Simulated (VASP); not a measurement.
BN: single point with HSE06

BN:

```
B N
1.0
     2.51215    0.00000    0.00000
    -1.25607    2.17558    0.00000
     0.00000    0.00000    8.35190
B N
2 2
Direct
  0.00000 0.00000 0.50000
  0.33333 0.66667 0.00000
  0.33333 0.66667 0.50000
  0.66667 0.33333 0.00000
```

```yaml
Program: VASP 6.6.1
Task: single point
Functional: HSE06
Potentials_or_basis: VASP PAW PBE potentials, release 64 (B, N)
Cutoff: 520 eV
k_mesh: 12 × 12 × 2
Occupations: gaussian, width 0.02 eV
Spin: no spin polarisation
```

```yaml
Pressure: -3.8 GPa
Band_gap_on_the_k_mesh: 5.46 eV (least direct gap 6.04 eV)
```

Stress tensor (GPa, compression positive):
```
-5.56  0.00  0.00
 0.00 -5.56  0.00
 0.00  0.00 -0.20
```

Levels at points of the mesh, in eV from the valence-band top:
```
           k point  band 5  band 6  band 7  band 8  band 9  band 10  band 11  band 12
(0.00, 0.00, 0.00)   -1.60   -1.60   -1.59   -1.59    5.46     9.01    11.63    13.25
(0.50, 0.00, 0.00)   -4.60   -4.59   -1.06   -0.90    5.91     6.36    11.03    11.25
(0.00, 0.00, 0.50)   -1.60   -1.60   -1.59   -1.59    6.82     6.82    13.25    13.25
(0.50, 0.00, 0.50)   -4.60   -4.59   -0.98   -0.97    6.09     6.09    11.22    11.25
```

It took 69 min on 2 MPI ranks on Intel(R) Xeon(R) Platinum 8259CL CPU @ 2.50GHz (Skylake/Cascade Lake), on a shared host, peak memory 0.3 GiB a rank.

Caveat: the stress differs along the axes, from -6 to -0 GPa; the PAW data sets were made with another functional, which shifts forces and pressure a little; this functional lacks dispersion, which binds layers or chains, so the pressure and a relaxed spacing across them are unreliable. A k mesh can miss the band edges.
